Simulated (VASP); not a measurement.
Wanted: the native input for a VASP 6.6.1 run.

```yaml
Task: single point
Functional: PBE
Dispersion: D3(BJ)
Potentials_or_basis: VASP PAW PBE potentials, release 64 (Nb_sv, S, Te)
Cutoff: 400 eV
k_mesh: 15 × 15 × 1
Occupations: gaussian, width 0.1 eV
Spin: no spin polarisation
Dipole_correction: yes
Further_INCAR_settings: ALGO = Normal; EDIFF = 1e-06; NBANDS = 20; NELMDL = -8
```

The structure of NbTeS lies in POSCAR:

```
NbTeS
1.0
    3.5800000000      0.0000000000      0.0000000000
   -1.7900000000      3.1003709456      0.0000000000
    0.0000000000      0.0000000000     32.0000000000
Nb S Te
1 1 1
Direct
    0.0000000000      0.0000000000      0.5052556916
    0.3333333333      0.6666666667      0.5472900687
    0.6666666667      0.3333333333      0.4470088187
```

One way to write it, as run:

INCAR

```
SYSTEM = NbTeS
  ALGO = Normal
  DIPOL = 0.5 0.5 0.500
  EDIFF = 1E-6
  ENCUT = 400
  GGA = PE
  GGA_COMPAT = .FALSE.
  IDIPOL = 3
  ISIF = 2
  ISMEAR = 0
  IVDW = 12
  LASPH = .TRUE.
  LCHARG = .FALSE.
  LDIPOL = .TRUE.
  LREAL = .FALSE.
  LWAVE = .FALSE.
  NBANDS = 20
  NELM = 120
  NELMDL = -8
  PREC = Accurate
  SIGMA = 0.1
```

KPOINTS

```
k-points
0
G
  15 15 1
  0 0 0
```

Potentials or basis: VASP PAW PBE potentials, release 64 (Nb_sv, S, Te).

Command:

```sh
$ cat potpaw_PBE.64/Nb_sv/POTCAR potpaw_PBE.64/S/POTCAR potpaw_PBE.64/Te/POTCAR > POTCAR
$ mpirun -np 1 vasp_std > vasp.out
```

Results of the run:

```yaml
Largest_force: 0.754 eV/Å
Band_gap_on_the_k_mesh: zero (an odd number of electrons rules out a gap without spin polarisation)
Dispersion_energy_per_atom: -0.336 eV
```

Caveat: spin-orbit coupling is left out, which moves the levels of the heavy elements; an odd number of electrons without spin polarisation forces a metal; a magnetic or distorted state may lie lower.

Wall time 6.2 min on 1 thread of Intel(R) Xeon(R) Processor (Emerald Rapids), on a shared host, peak memory 0.41 GiB.
